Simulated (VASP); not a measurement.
Set up this calculation in VASP 6.6.1, as the native input.

```
Task                   : single point
Functional             : LDA
Potentials or basis    : VASP PAW LDA potentials, release 64 (Cl, Bi_d)
Cutoff                 : 340 eV
k mesh                 : 1 × 1 × 1
Occupations            : gaussian, width 0.03 eV
Spin                   : no spin polarisation
Tolerance level        : screening
Purpose                : forces
Further INCAR settings : ALGO = Normal; EDIFF = 1e-06; NBANDS = 30; NELMDL = -8; ISIF = 0
```

The structure of Cl3Bi lies in POSCAR:

```
BiCl3
1.0
   11.0000000000      0.0000000000      0.0000000000
    0.0000000000     13.0000000000      0.0000000000
    0.0000000000      0.0000000000     13.0000000000
Cl Bi
3 1
Direct
    0.5854136400      0.5554884600      0.6252730800
    0.5081954500      0.3648423100      0.4287038500
    0.4548681800      0.6383884600      0.3799576900
    0.4169500000      0.5120115400      0.5170730700
```

This cell differs from its parent crystal: last atom moved by 0.05 Å along z.

These files were run (other wordings do the same):

INCAR

```
GGA = CA
ISMEAR = 0
SIGMA = 0.03
LWAVE = F
LCHARG = F
ISIF = 0
PREC = Accurate
LASPH = T
LREAL = F
ALGO = Normal
EDIFF = 1E-6
NELM = 120
GGA_COMPAT = F
ENCUT = 340
EFERMI = MIDGAP
NELMDL = -8
NBANDS = 30
```

KPOINTS

```
k-points
0
Gamma
  1 1 1
```

Potentials or basis: VASP PAW LDA potentials, release 64 (Cl, Bi_d).

Run with:

```bash
$ cat potpaw_LDA.64/Cl/POTCAR potpaw_LDA.64/Bi_d/POTCAR > POTCAR
$ mpirun -np 1 vasp_gam > vasp.out
```

It gave:

```json
{"Largest force": "0.717 eV/Å", "Gap between the frontier levels": "4.50 eV"}
```

Caveat: the cell differs from its parent crystal (last atom moved by 0.05 Å along z); spin-orbit coupling is left out, which moves the levels of the heavy elements.

It took 48 s on 1 thread of AMD EPYC 7R13 Processor (Zen 3), on a shared host, peak memory 0.54 GiB.
